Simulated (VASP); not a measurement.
Wanted: the native input for a VASP 6.6.1 run.

- Task: electric field gradients
- Functional: PBE
- Potentials or basis: VASP PAW PBE potentials, release 64 (N)
- Cutoff: 520 eV
- k mesh: 4 × 4 × 4
- Occupations: fermi-dirac, width 0.08 eV
- Spin: no spin polarisation
- Dipole correction: no
- Further INCAR settings: ALGO = Normal; EDIFF = 1e-08; NBANDS = 12

The structure of N lies in POSCAR:

```
N
1.0
    0.0000000000      2.0920680405      2.0920680405
    2.0920680405      0.0000000000      2.0920680405
    2.0920680405      2.0920680405      0.0000000000
N
2
Direct
    0.0000000000      0.0000000000      0.0000000000
    0.2500000000      0.2500000000      0.2500000000
```

One way to write it, as run:

INCAR

```
SYSTEM = N
PREC = Accurate
ENCUT = 520
EDIFF = 1E-8
ISMEAR = -1
SIGMA = 0.08
LREAL = .FALSE.
LASPH = .TRUE.
NELM = 60
ALGO = Normal
ISIF = 2
LWAVE = .FALSE.
LCHARG = .FALSE.
GGA = PE
LEFG = .TRUE.
NBANDS = 12
```

KPOINTS

```
regular mesh
0
G
  4 4 4
  0 0 0
```

Potentials or basis: VASP PAW PBE potentials, release 64 (N).

Run with:

```bash
$ cat potpaw_PBE.64/N/POTCAR > POTCAR
$ mpirun -np 1 vasp_std > vasp.out
```

Results of the run:

* Pressure: -3.8 GPa
* Band gap on the k mesh: zero (bands 5 and 6 overlap by 1.73 eV)
* Largest electric field gradient by atom: zero within the noise of the run

Caveat: the k points lie up to 0.65 Å⁻¹ apart, too coarse for converged energies and pressures of a metal.

Run time: 5.9 s on 1 thread of Intel Xeon 8259CL, on a shared host, peak memory 0.13 GiB.
